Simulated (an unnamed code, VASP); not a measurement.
**Two plane-wave programs on TaN**

INCAR

```
SYSTEM = TaN
ALGO = Normal ; EDIFF = 1E-6
ENCUT = 700 ; GGA = PE
GGA_COMPAT = .FALSE. ; ISIF = 2
ISMEAR = 0 ; LASPH = .TRUE.
LCHARG = .FALSE. ; LREAL = .FALSE.
LWAVE = .FALSE. ; NBANDS = 26
NELM = 120 ; PREC = Accurate
SIGMA = 0.15
```

KPOINTS

```
k-points
0
G
  14 14 10
  0 0 0
```

POSCAR

```
TaN
1.0
    0.0000000000     -2.2081122572     -2.2081122572
    0.0000000000      2.2081122572     -2.2081122572
    4.4162245144      0.0000000000      0.0000000000
Ta N
2 2
Direct
    0.5000000000      0.5000000000     -0.0273545735
    0.0000000000      0.0000000000      0.5273545735
    0.5000000000      0.5000000000      0.4381824907
    0.0000000000      0.0000000000      0.0618175093
```

Input for the unnamed code:

```yaml
crystal:
  lattice:
    - [0.0, -2.2081122572, -2.2081122572]
    - [0.0, 2.2081122572, -2.2081122572]
    - [4.4162245144, 0.0, 0.0]
  atoms:
    - { symbol: Ta, position: [0.5, 0.5, -0.0273545735] }
    - { symbol: Ta, position: [0.0, 0.0, 0.5273545735] }
    - { symbol: "N", position: [0.5, 0.5, 0.4381824907] }
    - { symbol: "N", position: [0.0, 0.0, 0.0618175093] }
basis:
  ecutwfc: 520.0
kpoints:
  mp_grid: { grid: [14, 14, 10] }
hamiltonian:
  xc: pbe
  pseudopotentials: { kind: paw, paw: { folder: soft_1 } }
scf:
  occupations: { method: gaussian, width: 0.15 }
output:
  forces: true
  stress: true
  eigenvalues: true
```

Change from the starting cell: mode 1 frozen in at -0.273 Å and mode 2 at +0.000 Å (largest displacements).

Alike in both runs: task single point; functional PBE; k mesh 14 × 14 × 10; occupations gaussian, width 0.15 eV; no spin polarisation.

```csv
,VASP,unnamed code
version,VASP 6.6.1,unnamed code
potentials or method,"VASP PAW PBE potentials, release 64 (Ta_sv_GW, N)","scalar-relativistic, plane waves, PAW"
plane-wave cutoff (eV),700,520
valence electrons in the cell,36,36
```

The unnamed code gave:

- gap on the k mesh at the Fermi level (eV): none
- pressure (GPa): 3.0
- traceless stress, the component that is largest in VASP (GPa): 24.77
- rms of the force components (eV/Å): 0.807

**Question.** Which values does VASP return?

**Answer.** gap on the k mesh at the Fermi level (eV): none; pressure (GPa): 3.1; traceless stress, the component that is largest in VASP (GPa): 24.87; rms of the force components (eV/Å): 0.817.

Atom by atom the forces differ by 0.014 eV/Å (rms over components). A gap of «none» marks a metal or a gap that the smearing closes.

Spin-orbit coupling is off throughout.

Run times:

|  | unnamed code | VASP |
| --- | --- | --- |
| wall time | 12 s | not given |
| run on | 2 threads | 1 core |
| processor | Arm Neoverse N1 | AMD EPYC 7R43 (Zen 3) |
| launch command | `dft run input.yaml --threads 2 --pin off --max-ram 4096MiB --backend cpu --events-out ev --progress --plain --runs-dir out` | `mpirun -np 1 vasp_std > vasp.out` |

Each time is that of a single run on a shared host, so it is rough. A time includes anything else that the run computed. The unnamed code was a development build.
